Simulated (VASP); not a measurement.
Set up this calculation in VASP 6.6.1, as the native input.

* Task: single point
* Functional: PBE
* Potentials or basis: VASP PAW PBE potentials, release 64 (Dy_3, Be, Se), 4f in core
* Cutoff: 600 eV
* k mesh: 6 × 6 × 2
* Occupations: gaussian, width 0.1 eV
* Spin: no spin polarisation
* Dipole correction: no
* Further INCAR settings: ALGO = Normal; EDIFF = 1e-06; NBANDS = 28

The structure of Dy3Be2Se lies in POSCAR:

```
Dy3Be2Se
1.0
    5.0418968442      0.0000000000      0.0000000000
   -2.5209484221      4.3664107504      0.0000000000
    0.0000000000      0.0000000000      5.6530421970
Dy Be Se
3 2 1
Direct
    0.3333333333      0.6666666667      1.0485772924
    0.6666666667      0.3333333333      1.0485772924
    0.0000000000      0.0000000000      0.5486611177
    0.3333333333      0.6666666667      0.5486043315
    0.6666666667      0.3333333333      0.5486043315
    0.0000000000      0.0000000000      0.0486481345
```

The cell was generated, and may not be a known phase.

The input as run:

INCAR

```
PREC     = Accurate       # precision mode
ENCUT    = 600            # plane-wave cutoff, eV
EDIFF    = 1E-6           # SCF threshold, eV
ISMEAR   = 0              # smearing method
SIGMA    = 0.1            # smearing width, eV
LREAL    = F              # projectors in reciprocal space
LASPH    = T              # aspherical terms in the spheres
NELM     = 200            # most SCF steps
ALGO     = Normal         # electronic algorithm
ISIF     = 2              # what is computed and relaxed
LWAVE    = F              # write WAVECAR
LCHARG   = F              # write CHGCAR
GGA      = PE             # functional
NBANDS   = 28             # bands
GGA_COMPAT= F            
LMAXMIX  = 6              # l up to which the mixer works
```

KPOINTS

```
regular mesh
0
Gamma
  6 6 2
```

Potentials or basis: VASP PAW PBE potentials, release 64 (Dy_3, Be, Se), 4f in core.

The run is started by

```console
$ cat potpaw_PBE.64/Dy_3/POTCAR potpaw_PBE.64/Be/POTCAR potpaw_PBE.64/Se/POTCAR > POTCAR
$ mpirun -np 1 vasp_std > vasp.out
```

Results of the run:

```yaml
Pressure: 0.4 GPa
Band_gap_on_the_k_mesh: zero (an odd number of electrons rules out a gap without spin polarisation)
```

Caveat: the k points lie up to 0.56 Å⁻¹ apart, too coarse for converged energies and pressures of a metal; spin-orbit coupling is left out, which moves the levels of the heavy elements; the 4f electrons are frozen in the core, so they carry no moment and show no levels; the run has no spin polarisation.

Wall time 38 s on 1 thread of Intel(R) Xeon(R) 6975P-C (Granite Rapids), with other jobs on the host, peak memory 0.29 GiB.
